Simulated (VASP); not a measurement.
Mo, 4 atoms in the cell. The cell holds a slab with vacuum, 4 atoms: a = 3.249 Å, b = 3.249 Å, c = 25.717 Å, α = 90.00°, β = 90.00°, γ = 90.00°. 

```yaml
Program: VASP 6.6.1
Task: single point
Functional: PBE
Potentials_or_basis: VASP PAW PBE potentials, release 64 (Mo_sv)
Cutoff: 400 eV
k_mesh: 10 × 10 × 1
Occupations: methfessel-paxton, width 0.1 eV
Spin: no spin polarisation
Dipole_correction: yes
Further_INCAR_settings: ALGO = Normal; EDIFF = 1e-06; NBANDS = 36; NELMDL = -8
```

Potentials or basis: VASP PAW PBE potentials, release 64 (Mo_sv).

Command:

```sh
$ cat potpaw_PBE.64/Mo_sv/POTCAR > POTCAR
$ mpirun -np 1 vasp_std > vasp.out
```

Hardware: 1 thread of Intel Xeon 8481C, with other jobs on the host.

**Question.** How long does it take, and how much memory?

**Answer.** Run time: 4.8 min on 1 thread of Intel Xeon 8481C, with other jobs on the host, peak memory 0.34 GiB. Counts: scf iterations 32, k points 21.
